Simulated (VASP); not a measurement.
# InSb (Fm-3m) in VASP: a series of runs

The runs below take InSb through single point, relaxation of cell and atoms, with LDA.

Program: VASP 6.6.1. These are calculated values, not measurements. Logs are shortened: lines on timing, memory, paths and dates and some standing lists are left out, and cuts for length are marked.

## (1) The cell of the first run

It takes space group Fm-3m (No. 225, cubic). The conventional cell has a = 6.147 Å, b = 6.147 Å, c = 6.147 Å, α = 90.00°, β = 90.00°, γ = 90.00°. In (site symmetry m-3m) has 6 Sb at 3.07 Å within 4.0 Å. Within 4.0 Å of Sb (site symmetry m-3m) lie 6 In at 3.07 Å.

## (2) Single point, LDA

Input file INCAR:

```
SYSTEM = InSb
ALGO = Normal
EDIFF = 1E-6
ENCUT = 500
GGA_COMPAT = .False.
ISIF = 2
ISMEAR = 0
LASPH = .True.
LCHARG = .True.
LELF = .True.
LREAL = .False.
LVHAR = .True.
LWAVE = .False.
NBANDS = 16
NELM = 120
PREC = Accurate
SIGMA = 0.1
```

Input file KPOINTS:

```
k-points
0
Gamma
  6 6 6
  0 0 0
```

Input file POSCAR:

```
InSb
1.0
    0.0000000000      3.0735130000      3.0735130000
    3.0735130000      0.0000000000      3.0735130000
    3.0735130000      3.0735130000      0.0000000000
In Sb
1 1
Direct
    0.0000000000      0.0000000000      0.0000000000
    0.5000000000      0.5000000000      0.5000000000
```

Potentials or basis: VASP PAW LDA potentials, release 64 (In_d, Sb).

Started as:

```bash
cat potpaw_LDA.64/In_d/POTCAR potpaw_LDA.64/Sb/POTCAR > POTCAR
mpirun -np 1 vasp_std > vasp.out
```

OUTCAR:

```text
SYSTEM = InSb
   EDIFF = 1E-6
   ENCUT = 500
   ISIF = 2
   ISMEAR = 0
   LASPH = .True.
   LREAL = .False.
   NELM = 120
   PREC = Accurate

 ion  position               nearest neighbor table
   1  0.000  0.000  0.000-   2 3.07   2 3.07   2 3.07   2 3.07   2 3.07   2 3.07
   2  0.500  0.500  0.500-   1 3.07   1 3.07   1 3.07   1 3.07   1 3.07   1 3.07

  LATTYP: Found a face centered cubic cell.
 ALAT       =     6.1470260000

  Lattice vectors:

 A1 = (   0.0000000000,   3.0735130000,   3.0735130000)
 A2 = (   3.0735130000,   0.0000000000,   3.0735130000)
 A3 = (   3.0735130000,   3.0735130000,   0.0000000000)

Analysis of symmetry for initial positions (statically):
=====================================================================
 Subroutine PRICEL returns:
 Original cell was already a primitive cell.

 Routine SETGRP: Setting up the symmetry group for a
 face centered cubic supercell.

 Subroutine GETGRP returns: Found 48 space group operations
 (whereof 48 operations were pure point group operations)
 out of a pool of 48 trial point group operations.

The static configuration has the point symmetry O_h .

Analysis of symmetry for dynamics (positions and initial velocities):
=====================================================================
 Subroutine PRICEL returns:
 Original cell was already a primitive cell.

 Routine SETGRP: Setting up the symmetry group for a
 face centered cubic supercell.

 Subroutine GETGRP returns: Found 48 space group operations
 (whereof 48 operations were pure point group operations)
 out of a pool of 48 trial point group operations.

The dynamic configuration has the point symmetry O_h .

 Subroutine INISYM returns: Found 48 space group operations
 (whereof 48 operations are pure point group operations),
 and found     1 'primitive' translations

----------------------------------------------------------------------------------------

                                     Primitive cell

  volume of cell :      58.0678

  direct lattice vectors                    reciprocal lattice vectors
     0.000000000  3.073513000  3.073513000    -0.162680295  0.162680295  0.162680295
     3.073513000  0.000000000  3.073513000     0.162680295 -0.162680295  0.162680295
     3.073513000  3.073513000  0.000000000     0.162680295  0.162680295 -0.162680295

  length of vectors
     4.346603769  4.346603769  4.346603769     0.281770535  0.281770535  0.281770535

  position of ions in fractional coordinates (direct lattice)
     0.000000000  0.000000000  0.000000000
     0.500000000  0.500000000  0.500000000

  ion indices of the primitive-cell ions
   primitive index   ion index
                 1           1
                 2           2

----------------------------------------------------------------------------------------

 KPOINTS: k-points

Automatic generation of k-mesh.
 Grid dimensions read from file:
 generate k-points for:    6    6    6

 Generating k-lattice:

  Cartesian coordinates                     Fractional coordinates (reciprocal lattice)
    -0.027113382  0.027113382  0.027113382     0.166666667  0.000000000  0.000000000
     0.027113382 -0.027113382  0.027113382     0.000000000  0.166666667  0.000000000
     0.027113382  0.027113382 -0.027113382     0.000000000  0.000000000  0.166666667

  Length of vectors
     0.046961756  0.046961756  0.046961756

  Shift w.r.t. Gamma in fractional coordinates (k-lattice)
     0.000000000  0.000000000  0.000000000

 Subroutine IBZKPT returns following result:
 ===========================================

 Found     16 irreducible k-points:

 Following reciprocal coordinates:
            Coordinates               Weight
  0.000000  0.000000  0.000000      1.000000
  0.166667  0.000000  0.000000      8.000000
  0.333333  0.000000  0.000000      8.000000
  0.500000  0.000000  0.000000      4.000000
  0.166667  0.166667  0.000000      6.000000
  0.333333  0.166667  0.000000     24.000000
[... 8 lines left out ...]
 -0.333333  0.333333  0.166667     24.000000
 -0.333333  0.500000  0.166667     12.000000
   k-points           NKPTS =     16   k-points in BZ     NKDIM =     16   number of bands    NBANDS=     16
   number of dos      NEDOS =    301   number of ions     NIONS =      2
   total plane-waves  NPLWV =  32768
   dimension x,y,z NGX =    32 NGY =   32 NGZ =   32
   dimension x,y,z NGXF=    64 NGYF=   64 NGZF=   64
   ions per type =               1   1
   NGX,Y,Z   is equivalent  to a cutoff of  12.24, 12.24, 12.24 a.u.
   NGXF,Y,Z  is equivalent  to a cutoff of  24.48, 24.48, 24.48 a.u.
 SYSTEM =  InSb
   PREC   = accura    normal or accurate (medium, high low for compatibility)
   ISTART =      0    job   : 0-new  1-cont  2-samecut
   ICHARG =      2    charge: 1-file 2-atom 10-const
   ISPIN  =      1    spin polarized calculation?
   LNONCOLLINEAR =      F non collinear calculations
   LSORBIT =      F    spin-orbit coupling
   LASPH  =      T    aspherical Exc in radial PAW
   ENCUT  =  500.0 eV  36.75 Ry    6.06 a.u.   7.92  7.92  7.92*2*pi/ulx,y,z
   NELM   =    120;   NELMIN=  2; NELMDL= -5     # of ELM steps
   EDIFF  = 0.1E-05   stopping-criterion for ELM
   LREAL  =      F    real-space projection
   EDIFFG = 0.1E-04   stopping-criterion for IOM
   NSW    =      0    number of steps for IOM
   IBRION =     -1    ionic relax: 0-MD 1-quasi-New 2-CG
   NFREE  =      0    steps in history (QN), initial steepest desc. (CG)
   ISIF   =      2    stress and relaxation
   ISYM   =      2    0-nonsym 1-usesym 2-fastsym
   POTIM  = 0.5000    time-step for ionic-motion
   TEBEG  =    0.0;   TEEND  =   0.0 temperature during run
   PSTRESS=    0.0 pullay stress
   NELECT =      18.0000    total number of electrons
   NUPDOWN=      -1.0000    fix difference up-down
   EMIN   =  10.00;   EMAX   =-10.00  energy-range for DOS
   EFERMI =   0.00;   METHOD = LEGACY
   ISMEAR =     0;   SIGMA  =   0.10  broadening in eV -4-tet -1-fermi 0-gaus
   EFERMI_NEDOS =   21; number of points for ismear=-14 and -15
   IALGO  =     38    algorithm
   IMIX   =      4    mixing-type and parameters
     AMIX     =   0.40;   BMIX     =  1.00
     AMIX_MAG =   1.60;   BMIX_MAG =  1.00
  volume/ion in A,a.u.               =      29.03       195.93
  Fermi-wavevector in a.u.,A,eV,Ry     =   1.107951  2.093724 16.701910  1.227556
  Thomas-Fermi vector in A             =   2.244472
   LORBIT       =      0    0 simple, 1 ext, 2 COOP (PROOUT), +10 PAW based schemes
   GGA     = CA    functional components
   LHFCALC =     F    Hartree Fock is set to
   AEXX    =    0.0000 exact exchange contribution
   IVDW    =     0    specifies the selected vdW correction
   LEPSILON=     F    determine dielectric tensor
   LRPA    =     F    only Hartree local field effects (RPA)
 non-spin polarized calculation
 Gauss-broadening in eV      SIGMA  =   0.10
  energy-cutoff  :      500.00
  volume of cell :       58.07
 maximum number of plane-waves:      1488
   NGX = 15   NGY = 15   NGZ = 15

 number of electron      18.0000004 magnetization

 Free energy of the ion-electron system (eV)
  ---------------------------------------------------
  ext. energy  EPLUGINS =         0.00000000
  ---------------------------------------------------
  free energy    TOTEN  =        -7.99206504 eV

  energy without entropy =       -7.97903710  energy(sigma->0) =       -7.98555107

 E-fermi :   6.5058     XC(G=0):  -9.9340

 val. band max:        6.4839921927   @ k =  -0.3333   0.1667   0.0000
 cond. band min:       6.5532576169   @ k =   0.3333   0.0000   0.0000
 fundamental gap:      0.0692654243
 Fermi energy:         6.5058229356

 k-point     1 :       0.0000    0.0000    0.0000
  band No.  band energies     occupation
      1      -7.9917      2.00000
      2      -7.9917      2.00000
      3      -7.9615      2.00000
      4      -7.9615      2.00000
      5      -7.9615      2.00000
      6      -4.5412      2.00000
[... 8 lines left out ...]
     15      12.5711      0.00000
     16      12.5711      0.00000

 k-point     2 :       0.1667    0.0000    0.0000
  band No.  band energies     occupation
      1      -7.9986      2.00000
      2      -7.9986      2.00000
      3      -7.9616      2.00000
      4      -7.9555      2.00000
      5      -7.9555      2.00000
      6      -4.2518      2.00000
[... 8 lines left out ...]
     15      13.1917      0.00000
     16      13.1917      0.00000

 k-point     3 :       0.3333    0.0000    0.0000
  band No.  band energies     occupation
      1      -8.0144      2.00000
      2      -8.0144      2.00000
      3      -7.9625      2.00000
      4      -7.9415      2.00000
      5      -7.9415      2.00000
      6      -3.4561      2.00000
[... 8 lines left out ...]
     15      14.7775      0.00000
     16      14.7775      0.00000

 k-point     4 :       0.5000    0.0000    0.0000
  band No.  band energies     occupation
      1      -8.0226      2.00000
      2      -8.0226      2.00000
      3      -7.9633      2.00000
      4      -7.9341      2.00000
      5      -7.9341      2.00000
      6      -2.7735      2.00000
[... 8 lines left out ...]
     15      16.6893      0.00000
     16      16.6893      0.00000
[... 172 lines left out ...]
 k-point    14 :       0.5000    0.3333    0.1667
  band No.  band energies     occupation
      1      -8.0619      2.00000
      2      -7.9981      2.00000
      3      -7.9637      2.00000
      4      -7.9382      2.00000
      5      -7.9304      2.00000
      6      -2.7759      2.00000
[... 8 lines left out ...]
     15      16.3498      0.00000
     16      16.4184      0.00000

 k-point    15 :      -0.3333    0.3333    0.1667
  band No.  band energies     occupation
      1      -8.0683      2.00000
      2      -8.0048      2.00000
      3      -7.9528      2.00000
      4      -7.9477      2.00000
      5      -7.9242      2.00000
      6      -2.2271      2.00000
[... 8 lines left out ...]
     15      14.4357      0.00000
     16      17.7788      0.00000

 k-point    16 :      -0.3333    0.5000    0.1667
  band No.  band energies     occupation
      1      -8.0946      2.00000
      2      -7.9913      2.00000
      3      -7.9665      2.00000
      4      -7.9352      2.00000
      5      -7.9181      2.00000
      6      -2.0257      2.00000
[... 8 lines left out ...]
     15      16.4027      0.00000
     16      18.6659      0.00000

------------------------ aborting loop because EDIFF is reached ----------------------------------------

  FORCE on cell =-STRESS in cart. coord.  units (eV):
  Direction    XX          YY          ZZ          XY          YZ          ZX
  --------------------------------------------------------------------------------------
  -------------------------------------------------------------------------------------
  Total       -1.4721824     -1.4721824     -1.4721824      0.0000000      0.0000000     -0.0000000
  in kB      -40.6197308    -40.6197308    -40.6197308      0.0000000      0.0000000     -0.0000000
  external PRESSURE =     -40.6197308 kB  Pullay stress =       0.0000000 kB

 VOLUME and BASIS-vectors are now :
 -----------------------------------------------------------------------------
  energy-cutoff  :      500.00
  volume of cell :       58.07
      direct lattice vectors                 reciprocal lattice vectors
     0.000000000  3.073513000  3.073513000    -0.162680295  0.162680295  0.162680295
     3.073513000  0.000000000  3.073513000     0.162680295 -0.162680295  0.162680295
     3.073513000  3.073513000  0.000000000     0.162680295  0.162680295 -0.162680295

 POSITION                                       TOTAL-FORCE (eV/Angst)
 -----------------------------------------------------------------------------------
      0.00000      0.00000      0.00000         0.000000      0.000000      0.000000
      3.07351      3.07351      3.07351        -0.000000     -0.000000     -0.000000
 -----------------------------------------------------------------------------------
    total drift:                                0.000000     -0.000000     -0.000000

  FREE ENERGIE OF THE ION-ELECTRON SYSTEM (eV)
  ---------------------------------------------------
  free  energy   TOTEN  =        -7.9920650377 eV

  energy  without entropy=       -7.9790370967  energy(sigma->0) =       -7.98555107
```

It took 10 s on 1 thread of Intel Xeon 8259CL, shared host; peak memory 0.16 GiB.

What came out:

```
Free energy            : -7.9921 eV
Pressure               : -4.1 GPa
Band gap on the k mesh : zero (bands 9 and 10 overlap by 2.68 eV)
```

Caveat: the cell stands under tension; spin-orbit coupling is left out, which moves the levels of the heavy elements.

[end of part 1 of 2]

The gap in the log of VASP goes by the Fermi energy; the results here count the filled bands.